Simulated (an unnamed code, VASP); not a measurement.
## One calculation of NiO, two programs

```
CELL_PARAMETERS angstrom
-1.76516 0.00000 -2.24506
1.76516 3.39315 0.00000
3.53032 -3.39315 -2.24506
ATOMIC_POSITIONS crystal
Ni 0.86959 0.62320 0.62320
Ni 0.36959 0.12320 0.12320
O 0.48670 0.82890 0.82890
O 0.98670 0.32890 0.32890
```

Alike in both runs: task single point; functional PBE; k mesh 8 × 6 × 4; occupations gaussian, width 0.2 eV; no spin polarisation.

```csv
,VASP,unnamed code
version,VASP 6.6.1,unnamed code
potentials or method,"VASP PAW PBE potentials, release 64 (Ni_sv_GW, O)","scalar-relativistic, plane waves, PAW"
plane-wave cutoff (eV),700,420
valence electrons in the cell,48,48
```

|  | VASP | unnamed code | unnamed code less VASP |
| --- | --- | --- | --- |
| gap on the k mesh at the Fermi level (eV) | none | none | - |
| pressure (GPa) | -0.4 | 0.1 | +0.53 |
| traceless stress, the component that is largest in VASP (GPa) | 0.50 | 0.22 | -0.278 |
| rms of the force components (eV/Å) | 0.010 | 0.013 | +0.0032 |

Atom by atom the forces differ by 0.020 eV/Å (rms over components). A gap of «none» marks a metal or a gap that the smearing closes. With one functional, cell and mesh, what is left measures potentials, basis and numerics.

Run times:

- unnamed code: 10 s of wall time on 1 thread of an Intel Xeon at 2.7 GHz, started by `dft run input.yaml --threads 1 --pin off --max-ram 2560MiB --backend cpu --events-out ev --progress --plain --runs-dir out`.

Each run was timed once on a shared host, so it is rough. A time includes anything else that the run computed. The unnamed code was a development build. These times show the scale of the cost.
